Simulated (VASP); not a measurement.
Wanted: the native input for a VASP 6.6.1 run.

```
Task                   : single point
Functional             : r2SCAN
Potentials or basis    : VASP PAW PBE potentials, release 64 (Ir)
Cutoff                 : 520 eV
k mesh                 : 18 × 18 × 18
Occupations            : gaussian, width 0.1 eV
Spin                   : no spin polarisation
Dipole correction      : no
Further INCAR settings : ALGO = Normal; EDIFF = 1e-06; NBANDS = 10
```

Ir:

```xyz
1
Lattice="0.0000 1.9239 1.9239 1.9239 0.0000 1.9239 1.9239 1.9239 0.0000" Properties=species:S:1:pos:R:3 pbc="T T T"
Ir    0.0000    0.0000    0.0000
```

One way to write it, as run:

POSCAR

```
Ir
1.0
    0.0000000000      1.9239243576      1.9239243576
    1.9239243576      0.0000000000      1.9239243576
    1.9239243576      1.9239243576      0.0000000000
Ir
1
Direct
    0.0000000000      0.0000000000      0.0000000000
```

INCAR.step1

```
SYSTEM = Ir
PREC = Accurate
ENCUT = 520
ISMEAR = 0
SIGMA = 0.1
LREAL = .False.
LASPH = .True.
NELM = 60
NBANDS = 10
GGA = PE
ALGO = Normal
EDIFF = 1E-4
LWAVE = .True.
LCHARG = .False.
```

INCAR.step2

```
SYSTEM = Ir
PREC = Accurate
ENCUT = 520
EDIFF = 1E-6
ISMEAR = 0
SIGMA = 0.1
LREAL = .False.
LASPH = .True.
NELM = 60
ALGO = Normal
ISIF = 2
LWAVE = .False.
LCHARG = .False.
METAGGA = R2SCAN
LMIXTAU = .True.
NBANDS = 10
ISTART = 1
```

KPOINTS

```
Automatic mesh
0
Gamma
  18 18 18
  0 0 0
```

Potentials or basis: VASP PAW PBE potentials, release 64 (Ir).

The run is started by

```bash
$ cat potpaw_PBE.64/Ir/POTCAR > POTCAR
$ cp INCAR.step1 INCAR
$ mpirun -np 1 vasp_std > vasp.out
$ cp INCAR.step2 INCAR
$ mpirun -np 1 vasp_std > vasp.out
```

Results of the run:

```yaml
Pressure: 1.4 GPa
Band_gap_on_the_k_mesh: zero (an odd number of electrons rules out a gap without spin polarisation)
```

Caveat: the PAW data sets were made with another functional, which shifts forces and pressure a little; spin-orbit coupling is left out, which moves the levels of the heavy elements.

It took 88 s on 1 thread of Intel(R) Xeon(R) Platinum 8375C CPU @ 2.90GHz (Ice Lake) (shared host), peak memory 0.15 GiB.
